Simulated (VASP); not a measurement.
# Sr8AsO6 (a cell with a defect) in VASP: single point with PBEsol

Aim: the single point of Sr8AsO6 (a cell with a defect) with PBEsol.

All numbers are computed with VASP 6.6.1; they aren't measurements. Logs are shortened: lines on timing, memory, paths and dates and some standing lists are left out, and cuts for length are marked.

### Step 1. The cell of the first run

The cell holds a defect, 15 atoms: a = 10.245 Å, b = 5.123 Å, c = 5.123 Å, α = 90.00°, β = 90.00°, γ = 90.00°.

### Step 2. Single point, PBEsol

INCAR reads:

```
PREC     = Accurate       # precision mode
ENCUT    = 520            # plane-wave cutoff, eV
EDIFF    = 1E-6           # SCF threshold, eV
ISMEAR   = -1             # smearing method
SIGMA    = 0.05           # smearing width, eV
LREAL    = False          # projectors in reciprocal space
LASPH    = True           # aspherical terms in the spheres
NELM     = 120            # most SCF steps
ALGO     = Normal         # electronic algorithm
ISIF     = 2              # what is computed and relaxed
LWAVE    = False          # write WAVECAR
LCHARG   = False          # write CHGCAR
GGA      = PS             # functional
NBANDS   = 74             # bands
NELECT   = 122.0        
GGA_COMPAT= False
```

KPOINTS reads:

```
Automatic mesh
0
Gamma
  2 2 2
  0.5 0.5 0.5
```

POSCAR reads:

```
Sr8AsO6
1.0
   10.2454930000      0.0000000000      0.0000000000
    0.0000000000      5.1227470000      0.0000000000
    0.0000000000      0.0000000000      5.1227470000
O As Sr
6 1 8
Direct
    0.7577360000      0.9955610000      0.9901020000
    0.0038720000      0.4987060000      0.0069490000
    0.9986190000      0.9907580000      0.4950990000
    0.5017280000      0.9999140000      0.5017070000
    0.2474500000      0.5009430000      0.5005850000
    0.7537470000      0.4997220000      0.5040350000
    0.4968450000      0.4889090000      0.9961140000
    0.9978010000      0.0028520000      0.9988150000
    0.4945380000      0.0067810000      0.0041570000
    0.2481050000      0.4967650000      0.9870280000
    0.7558620000      0.5018140000      0.0048180000
    0.2467540000      0.0041700000      0.5182180000
    0.7493040000      0.0061760000      0.5121700000
    0.9950950000      0.4893330000      0.4997750000
    0.4951150000      0.5066630000      0.4971150000
```

Potentials or basis: VASP PAW PBE potentials, release 64 (O, As, Sr_sv).

Launch:

```sh
$ cat potpaw_PBE.64/O/POTCAR potpaw_PBE.64/As/POTCAR potpaw_PBE.64/Sr_sv/POTCAR > POTCAR
$ mpirun -np 1 vasp_std > vasp.out
```

OUTCAR:

```text
PREC = Accurate
   ENCUT = 520
   EDIFF = 1E-6
   ISMEAR = -1
   LREAL = False
   LASPH = True
   NELM = 120
   ISIF = 2
   GGA = PS
   NELECT = 122.0

 ion  position               nearest neighbor table
   1  0.758  0.996  0.990-  13 2.45   8 2.46  11 2.53  11 2.59  13 2.68   9 2.70
   2  0.004  0.499  0.007-  10 2.50  14 2.53  11 2.54   8 2.54   8 2.58  14 2.60
   3  0.999  0.991  0.495-   8 2.54  12 2.55  14 2.55  13 2.56  14 2.57   8 2.58
   4  0.502  1.000  0.502-  15 2.53  13 2.54   9 2.55   9 2.58  15 2.60  12 2.61
   5  0.247  0.501  0.501-  10 2.49  15 2.54  12 2.55  12 2.58  14 2.59  10 2.63
   6  0.754  0.500  0.504-  14 2.47  13 2.53  11 2.56  11 2.57  13 2.60  15 2.65
   7  0.497  0.489  0.996-   9 2.47  10 2.55  15 2.56  15 2.57   9 2.65  11 2.65
   8  0.998  0.003  0.999-   1 2.46   2 2.54   3 2.54   3 2.58   2 2.58  12 3.55  11 3.56  13 3.56
                            11 3.57  14 3.57  14 3.58  10 3.60  10 3.65  13 3.66  14 3.67  14 3.68
   9  0.495  0.007  0.004-   7 2.47   4 2.55   4 2.58   7 2.65   1 2.70  12 3.56  10 3.56  15 3.60
                            15 3.60  13 3.63  10 3.63  15 3.65  15 3.65  12 3.66  13 3.69  11 3.69
  10  0.248  0.497  0.987-   5 2.49   2 2.50   7 2.55   5 2.63  12 3.48  12 3.54   9 3.56  15 3.56
                            14 3.60   8 3.60   9 3.63  15 3.64   8 3.65  14 3.69  12 3.71  12 3.76
  11  0.756  0.502  0.005-   1 2.53   2 2.54   6 2.56   6 2.57   1 2.59   7 2.65  14 3.53   8 3.56
                            14 3.56   8 3.57  13 3.58  13 3.61  13 3.63  13 3.67  15 3.67   9 3.69
  12  0.247  0.004  0.518-   3 2.55   5 2.55   5 2.58   4 2.61  10 3.48  10 3.54   8 3.55   9 3.56
                            14 3.58  15 3.60  15 3.62   9 3.66   8 3.69  14 3.69  10 3.71  10 3.76
  13  0.749  0.006  0.512-   1 2.45   6 2.53   4 2.54   3 2.56   6 2.60   1 2.68  14 3.53   8 3.56
                            11 3.58  11 3.61   9 3.63  11 3.63  15 3.65  14 3.65  15 3.66   8 3.66
  14  0.995  0.489  0.500-   6 2.47   2 2.53   3 2.55   3 2.57   5 2.59   2 2.60  11 3.53  13 3.53
                            11 3.56   8 3.57   8 3.58  12 3.58  10 3.60  13 3.65   8 3.67   8 3.68
  15  0.495  0.507  0.497-   4 2.53   5 2.54   7 2.56   7 2.57   4 2.60   6 2.65  10 3.56   9 3.60
                             9 3.60  12 3.60  12 3.62  10 3.64   9 3.65   9 3.65  13 3.65  13 3.66

  LATTYP: Found a simple tetragonal cell.
 ALAT       =     5.1227470000
 C/A-ratio  =     1.9999998048

  Lattice vectors:

 A1 = (   0.0000000000,   5.1227470000,   0.0000000000)
 A2 = (   0.0000000000,   0.0000000000,   5.1227470000)
 A3 = (  10.2454930000,   0.0000000000,   0.0000000000)

Analysis of symmetry for initial positions (statically):
=====================================================================
 Subroutine PRICEL returns:
 Original cell was already a primitive cell.

 Routine SETGRP: Setting up the symmetry group for a
 simple tetragonal supercell.

 Subroutine GETGRP returns: Found  1 space group operations
[... 147 lines left out ...]
   GGA     = PS    functional components
   LHFCALC =     F    Hartree Fock is set to
   AEXX    =    0.0000 exact exchange contribution
   IVDW    =     0    specifies the selected vdW correction
   LEPSILON=     F    determine dielectric tensor
   LRPA    =     F    only Hartree local field effects (RPA)
 non-spin polarized calculation
  energy-cutoff  :      520.00
  volume of cell :      268.87
 maximum number of plane-waves:      7243
 NGX is ok and might be reduce to    80

 number of electron     122.0000002 magnetization

 Free energy of the ion-electron system (eV)
  ---------------------------------------------------
  ext. energy  EPLUGINS =         0.00000000
  ---------------------------------------------------
  free energy    TOTEN  =       -77.71477825 eV

  energy without entropy =      -77.71477025  energy(sigma->0) =      -77.71477425

 E-fermi :   4.9484     XC(G=0): -10.4289

 val. band max:        4.3161308005   @ k =   0.2500  -0.2500  -0.2500
 cond. band min:       5.5688758985   @ k =   0.2500  -0.2500   0.2500
 fundamental gap:      1.2527450980
 Fermi energy:         4.9483817301

 k-point     1 :       0.2500    0.2500    0.2500
  band No.  band energies     occupation
      1     -30.8649      2.00000
      2     -30.7994      2.00000
      3     -30.6266      2.00000
      4     -30.5921      2.00000
      5     -30.2636      2.00000
      6     -30.0384      2.00000
[... 293 lines left out ...]
     72       8.1563      0.00000
     73       8.3979      0.00000
 [bands above 73 left out]

------------------------ aborting loop because EDIFF is reached ----------------------------------------

  FORCE on cell =-STRESS in cart. coord.  units (eV):
  Direction    XX          YY          ZZ          XY          YZ          ZX
  --------------------------------------------------------------------------------------
  -------------------------------------------------------------------------------------
  Total       28.9200285     28.6639109     29.1373238      0.0023452     -0.0412944      0.1761268
  in kB      172.3338630    170.8076633    173.6287212      0.0139747     -0.2460728      1.0495360
  external PRESSURE =     172.2567492 kB  Pullay stress =       0.0000000 kB

 VOLUME and BASIS-vectors are now :
 -----------------------------------------------------------------------------
  energy-cutoff  :      520.00
  volume of cell :      268.87
      direct lattice vectors                 reciprocal lattice vectors
    10.245493000  0.000000000  0.000000000     0.097603893  0.000000000  0.000000000
     0.000000000  5.122747000  0.000000000     0.000000000  0.195207766  0.000000000
     0.000000000  0.000000000  5.122747000     0.000000000  0.000000000  0.195207766

 POSITION                                       TOTAL-FORCE (eV/Angst)
 -----------------------------------------------------------------------------------
      7.76338      5.10001      5.07204         0.249652      0.140901      0.309799
      0.03967      2.55474      0.03560        -0.397062     -0.101261     -0.175761
     10.23134      5.07540      2.53627        -0.095463      0.171456      0.160305
      5.14045      5.12231      2.57012        -0.153538      0.084807     -0.006864
      2.53525      2.56620      2.56437        -0.552373     -0.040299      0.073647
      7.72251      2.55995      2.58204         0.439008      0.014552     -0.017870
      5.09042      2.50456      5.10284         0.944140      1.719435      0.075835
     10.22296      0.01461      5.11668        -0.162476     -0.313508      0.254758
      5.06679      0.03474      0.02130         0.612293     -2.085273      0.068807
      2.54196      2.54480      5.05629        -3.224052      0.290752      0.483029
      7.74418      2.57067      0.02468         1.649425      0.123123     -0.036665
      2.52812      0.02136      2.65470         0.643376     -0.183036     -0.697950
      7.67699      0.03164      2.62372        -0.761019     -0.255803     -0.370820
     10.19524      2.50673      2.56022         0.560826      0.421829     -0.078168
      5.07270      2.59551      2.54659         0.247263      0.012325     -0.042082
 -----------------------------------------------------------------------------------
    total drift:                                0.000482     -0.000094     -0.000675

  FREE ENERGIE OF THE ION-ELECTRON SYSTEM (eV)
  ---------------------------------------------------
  free  energy   TOTEN  =       -77.7147782545 eV

  energy  without entropy=      -77.7147702465  energy(sigma->0) =      -77.71477425
```

Run time: 2.1 min. Hardware: 1 thread of Intel Xeon 8481C, shared host; peak memory 0.35 GiB.

Results:

```yaml
Free_energy: -77.7148 eV
Largest_force: 3.273 eV/Å
```

Forces on the atoms (eV/Å):
```
O    0.250  0.141  0.310
O   -0.397 -0.101 -0.176
O   -0.095  0.171  0.160
O   -0.154  0.085 -0.007
O   -0.552 -0.040  0.074
O    0.439  0.015 -0.018
As   0.944  1.719  0.076
Sr  -0.162 -0.314  0.255
Sr   0.612 -2.085  0.069
Sr  -3.224  0.291  0.483
Sr   1.649  0.123 -0.037
Sr   0.643 -0.183 -0.698
Sr  -0.761 -0.256 -0.371
Sr   0.561  0.422 -0.078
Sr   0.247  0.012 -0.042
```

Levels at points of the mesh, in eV from the Fermi level:
```csv
k point,band 59,band 60,band 61,band 62,band 63,band 64
"(0.25, 0.25, 0.25)",-2.06,-1.96,-0.64,0.64,0.95,1.11
```

Caveat: the k points lie up to 0.61 Å⁻¹ apart; the cell carries a net charge on a neutralising background, which shifts energy and pressure; the cell is charged against a uniform background, so pressure and absolute levels hang on convention; the PAW data sets were made with another functional, which shifts forces and pressure a little.
